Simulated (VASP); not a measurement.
# Pd (Fm-3m) in VASP: single point with PBEsol

Aim: the single point of Pd with PBEsol.

Program: VASP 6.6.1. These are calculated values, not measurements. Logs are shortened: lines on timing, memory, paths and dates and some standing lists are left out, and cuts for length are marked.

### Step 1. The cell of the first run

The structure is cubic, space group Fm-3m (No. 225). The conventional cell has a = 3.875 Å, b = 3.875 Å, c = 3.875 Å, α = 90.00°, β = 90.00°, γ = 90.00°. Pd (site symmetry m-3m) has 12 Pd at 2.74 Å within 3.6 Å.

### Step 2. Single point, PBEsol

INCAR reads:

```
ALGO = Normal
EDIFF = 1E-6
ENCUT = 500
GGA = PS
GGA_COMPAT = False
ISIF = 2
ISMEAR = 0
LASPH = True
LCHARG = False
LREAL = False
LWAVE = False
NBANDS = 11
NELM = 120
PREC = Accurate
SIGMA = 0.1
```

KPOINTS reads:

```
k-points
0
Gamma
  18 18 18
```

POSCAR reads:

```
Pd
1.0
    0.0000000000      1.9373494834      1.9373494834
    1.9373494834      0.0000000000      1.9373494834
    1.9373494834      1.9373494834      0.0000000000
Pd
1
Direct
    0.0000000000      0.0000000000      0.0000000000
```

Potentials or basis: VASP PAW PBE potentials, release 64 (Pd).

Launch:

```sh
> cat potpaw_PBE.64/Pd/POTCAR > POTCAR
> mpirun -np 1 vasp_std > vasp.out
```

OUTCAR:

```text
EDIFF = 1E-6
   ENCUT = 500
   GGA = PS
   ISIF = 2
   ISMEAR = 0
   LASPH = True
   LREAL = False
   NELM = 120
   PREC = Accurate

 ion  position               nearest neighbor table
   1  0.000  0.000  0.000-

  LATTYP: Found a face centered cubic cell.
 ALAT       =     3.8746989668

  Lattice vectors:

 A1 = (   0.0000000000,   1.9373494834,   1.9373494834)
 A2 = (   1.9373494834,   0.0000000000,   1.9373494834)
 A3 = (   1.9373494834,   1.9373494834,   0.0000000000)

Analysis of symmetry for initial positions (statically):
=====================================================================
 Subroutine PRICEL returns:
 Original cell was already a primitive cell.

 Routine SETGRP: Setting up the symmetry group for a
 face centered cubic supercell.

 Subroutine GETGRP returns: Found 48 space group operations
 (whereof 48 operations were pure point group operations)
 out of a pool of 48 trial point group operations.

The static configuration has the point symmetry O_h .

Analysis of symmetry for dynamics (positions and initial velocities):
=====================================================================
 Subroutine PRICEL returns:
 Original cell was already a primitive cell.

 Routine SETGRP: Setting up the symmetry group for a
 face centered cubic supercell.

 Subroutine GETGRP returns: Found 48 space group operations
 (whereof 48 operations were pure point group operations)
 out of a pool of 48 trial point group operations.

The dynamic configuration has the point symmetry O_h .

 Subroutine INISYM returns: Found 48 space group operations
 (whereof 48 operations are pure point group operations),
 and found     1 'primitive' translations

----------------------------------------------------------------------------------------

                                     Primitive cell

  volume of cell :      14.5430

  direct lattice vectors                    reciprocal lattice vectors
     0.000000000  1.937349483  1.937349483    -0.258084566  0.258084566  0.258084566
     1.937349483  0.000000000  1.937349483     0.258084566 -0.258084566  0.258084566
     1.937349483  1.937349483  0.000000000     0.258084566  0.258084566 -0.258084566

  length of vectors
     2.739825914  2.739825914  2.739825914     0.447015580  0.447015580  0.447015580

  position of ions in fractional coordinates (direct lattice)
     0.000000000  0.000000000  0.000000000

  ion indices of the primitive-cell ions
   primitive index   ion index
                 1           1

[... 78 lines left out ...]
   ISYM   =      2    0-nonsym 1-usesym 2-fastsym
   POTIM  = 0.5000    time-step for ionic-motion
   TEBEG  =    0.0;   TEEND  =   0.0 temperature during run
   PSTRESS=    0.0 pullay stress
   NELECT =      10.0000    total number of electrons
   NUPDOWN=      -1.0000    fix difference up-down
   EMIN   =  10.00;   EMAX   =-10.00  energy-range for DOS
   EFERMI =   0.00;   METHOD = LEGACY
   ISMEAR =     0;   SIGMA  =   0.10  broadening in eV -4-tet -1-fermi 0-gaus
   EFERMI_NEDOS =   21; number of points for ismear=-14 and -15
   IALGO  =     38    algorithm
   IMIX   =      4    mixing-type and parameters
     AMIX     =   0.40;   BMIX     =  1.00
     AMIX_MAG =   1.60;   BMIX_MAG =  1.00
  volume/ion in A,a.u.               =      14.54        98.14
  Fermi-wavevector in a.u.,A,eV,Ry     =   1.444963  2.730585 28.407868  2.087919
  Thomas-Fermi vector in A             =   2.563199
   LORBIT       =      0    0 simple, 1 ext, 2 COOP (PROOUT), +10 PAW based schemes
   GGA     = PS    functional components
   LHFCALC =     F    Hartree Fock is set to
   AEXX    =    0.0000 exact exchange contribution
   IVDW    =     0    specifies the selected vdW correction
   LEPSILON=     F    determine dielectric tensor
   LRPA    =     F    only Hartree local field effects (RPA)
 non-spin polarized calculation
 Gauss-broadening in eV      SIGMA  =   0.10
  energy-cutoff  :      500.00
  volume of cell :       14.54
 maximum number of plane-waves:       380
   NGX =  9   NGY =  9   NGZ =  9

 number of electron      10.0000002 magnetization

 Free energy of the ion-electron system (eV)
  ---------------------------------------------------
  ext. energy  EPLUGINS =         0.00000000
  ---------------------------------------------------
  free energy    TOTEN  =        -5.96943678 eV

  energy without entropy =       -5.95793838  energy(sigma->0) =       -5.96368758

 E-fermi :   9.8644     XC(G=0): -13.4684

 val. band max:        9.8631662642   @ k =  -0.4444   0.3889   0.1111
 cond. band min:       9.8650159681   @ k =   0.5000   0.1111   0.0000
 fundamental gap:      0.0018497039
 Fermi energy:         9.8643901264

 k-point     1 :       0.0000    0.0000    0.0000
  band No.  band energies     occupation
      1       2.5105      2.00000
      2       6.9415      2.00000
      3       6.9415      2.00000
      4       6.9415      2.00000
      5       8.6128      2.00000
      6       8.6128      2.00000
      7      26.9937      0.00000
      8      31.8455      0.00000
      9      31.8455      0.00000
     10      31.8455      0.00000
     11      35.9093      0.00000
[... 309 lines left out ...]
 k-point    24 :      -0.2222    0.0556    0.0000
  band No.  band energies     occupation
      1       4.2499      2.00000
      2       6.6991      2.00000
      3       7.2755      2.00000
      4       7.3123      2.00000
      5       8.4836      2.00000
      6       9.0238      2.00000
      7      24.8409      0.00000
      8      28.0938      0.00000
      9      32.1597      0.00000
     10      34.4989      0.00000
     11      34.9299      0.00000

 [... further k-points ...]

------------------------ aborting loop because EDIFF is reached ----------------------------------------

  FORCE on cell =-STRESS in cart. coord.  units (eV):
  Direction    XX          YY          ZZ          XY          YZ          ZX
  --------------------------------------------------------------------------------------
  -------------------------------------------------------------------------------------
  Total       -0.0214232     -0.0214232     -0.0214232      0.0000000      0.0000000      0.0000000
  in kB       -2.3601623     -2.3601623     -2.3601623      0.0000000      0.0000000      0.0000000
  external PRESSURE =      -2.3601623 kB  Pullay stress =       0.0000000 kB

 VOLUME and BASIS-vectors are now :
 -----------------------------------------------------------------------------
  energy-cutoff  :      500.00
  volume of cell :       14.54
      direct lattice vectors                 reciprocal lattice vectors
     0.000000000  1.937349483  1.937349483    -0.258084566  0.258084566  0.258084566
     1.937349483  0.000000000  1.937349483     0.258084566 -0.258084566  0.258084566
     1.937349483  1.937349483  0.000000000     0.258084566  0.258084566 -0.258084566

 POSITION                                       TOTAL-FORCE (eV/Angst)
 -----------------------------------------------------------------------------------
      0.00000      0.00000      0.00000         0.000000     -0.000000     -0.000000
 -----------------------------------------------------------------------------------
    total drift:                                0.000000      0.000000      0.000000

  FREE ENERGIE OF THE ION-ELECTRON SYSTEM (eV)
  ---------------------------------------------------
  free  energy   TOTEN  =        -5.9694367783 eV

  energy  without entropy=       -5.9579383810  energy(sigma->0) =       -5.96368758
```

stdout:

```text
POSCAR found type information on POSCAR Pd
 POSCAR found :  1 types and       1 ions
 scaLAPACK will be used
 -----------------------------------------------------------------------------
|                                                                             |
|                                                                             |
|     You enforced a specific xc type in the INCAR file but a different       |
|     I HOPE YOU KNOW WHAT YOU ARE DOING!                                     |
|                                                                             |
 -----------------------------------------------------------------------------

 LDA part: xc-table for (Slater+PW92), standard interpolation
 POSCAR, INCAR and KPOINTS ok, starting setup
 FFT: planning ... GRIDC
 FFT: planning ... GRID_SOFT
 FFT: planning ... GRID
 WAVECAR not read
 entering main loop
```

Wall time 18 s (1 thread of Intel Xeon 8481C, shared host); peak memory 0.15 GiB.

Results:

```
Free energy            : -5.9694 eV
Pressure               : -0.2 GPa
Band gap on the k mesh : zero (bands 5 and 6 overlap by 1.62 eV)
```

Caveat: the PAW data sets were made with another functional, which shifts forces and pressure a little.
